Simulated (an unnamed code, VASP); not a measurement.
## One calculation of AlGa3N4, two programs

INCAR

```
PREC     = Accurate       # precision mode
ENCUT    = 520            # plane-wave cutoff, eV
EDIFF    = 1E-6           # SCF threshold, eV
ISMEAR   = 0              # smearing method
SIGMA    = 0.05           # smearing width, eV
LREAL    = False          # projectors in reciprocal space
LASPH    = True           # aspherical terms in the spheres
NELM     = 100            # most SCF steps
ALGO     = Normal         # electronic algorithm
ISIF     = 2              # what is computed and relaxed
LWAVE    = False          # write WAVECAR
LCHARG   = True           # write CHGCAR
GGA      = CA             # functional
LELF     = True           # ELF
LVHAR    = True         
NBANDS   = 41             # bands
```

KPOINTS

```
regular mesh
0
Gamma
  6 6 6
```

The input POSCAR:

```
AlGa3N4
1.0
    4.5595547306      0.0515716627      0.0515716627
    0.0515716627      4.5595547306      0.0515716627
    0.0515716627      0.0515716627      4.5595547306
Al Ga N
1 3 4
Direct
    0.0000000000      0.0000000000      0.0000000000
    0.5000000000      0.5000000000      0.0000000000
    0.5000000000      0.0000000000      0.5000000000
    0.0000000000      0.5000000000      0.5000000000
    0.7548078379      0.7548078379      0.2451921621
    0.7548078379      0.2451921621      0.7548078379
    0.2451921621      0.7548078379      0.7548078379
    0.2451921621      0.2451921621      0.2451921621
```

Input for the unnamed code:

```yaml
crystal:
  lattice:
    - [4.5595547306, 0.0515716627, 0.0515716627]
    - [0.0515716627, 4.5595547306, 0.0515716627]
    - [0.0515716627, 0.0515716627, 4.5595547306]
  atoms:
    - { symbol: Al, position: [0.0, 0.0, 0.0] }
    - { symbol: Ga, position: [0.5, 0.5, 0.0] }
    - { symbol: Ga, position: [0.5, 0.0, 0.5] }
    - { symbol: Ga, position: [0.0, 0.5, 0.5] }
    - { symbol: "N", position: [0.7548078379, 0.7548078379, 0.2451921621] }
    - { symbol: "N", position: [0.7548078379, 0.2451921621, 0.7548078379] }
    - { symbol: "N", position: [0.2451921621, 0.7548078379, 0.7548078379] }
    - { symbol: "N", position: [0.2451921621, 0.2451921621, 0.2451921621] }
basis:
  ecutwfc: 520.0
kpoints:
  mp_grid: { grid: [6, 6, 6] }
hamiltonian:
  xc: lda
  pseudopotentials: { kind: paw, paw: { folder: soft_1 } }
scf:
  occupations: { method: gaussian, width: 0.05 }
output:
  forces: true
  stress: true
  eigenvalues: true
```

Change from the starting cell: equal engineering shear yz, xz and xy +0.0233, equal normal strain along x, y and z +0.0300.

Alike in both runs: task single point; functional LDA; k mesh 6 × 6 × 6; occupations gaussian, width 0.05 eV; no spin polarisation.

|  | VASP | unnamed code |
| --- | --- | --- |
| version | VASP 6.6.1 | unnamed code |
| potentials or method | VASP PAW LDA potentials, release 64 (Al, Ga_d, N), cutoff 520 eV | scalar-relativistic, plane waves, PAW |
| valence electrons in the cell | 62 | 62 |

```csv
,VASP,unnamed code,unnamed code less VASP
gap on the k mesh at the Fermi level (eV),1.88,1.87,-0.008
least direct gap on the mesh (eV),1.88,1.87,-0.008
pressure (GPa),-14.0,-14.7,-0.72
"traceless stress, the component that is largest in VASP (GPa)",-3.57,-3.51,+0.061
rms of the force components (eV/Å),0.087,0.080,-0.0074
```

LDA's correlation is that of Perdew and Zunger in VASP and of Perdew and Wang (1992) in the unnamed code. Atom by atom the forces differ by 0.013 eV/Å (rms over components).

Run times:

|  | unnamed code | VASP |
| --- | --- | --- |
| wall time | 7.7 s | not given |
| run on | 2 threads | 1 core |
| processor | Arm Neoverse V2 | Intel Xeon 6975P-C (Granite Rapids) |
| launch command | `dft run input.yaml --threads 2 --pin off --max-ram 4096MiB --backend cpu --events-out ev --progress --plain --runs-dir out` | `mpirun -np 1 vasp_std > vasp.out` |

Each time is that of a single run on a host shared with other jobs, which can slow it. A run may also have computed things that aren't shown. The unnamed code was a development build.
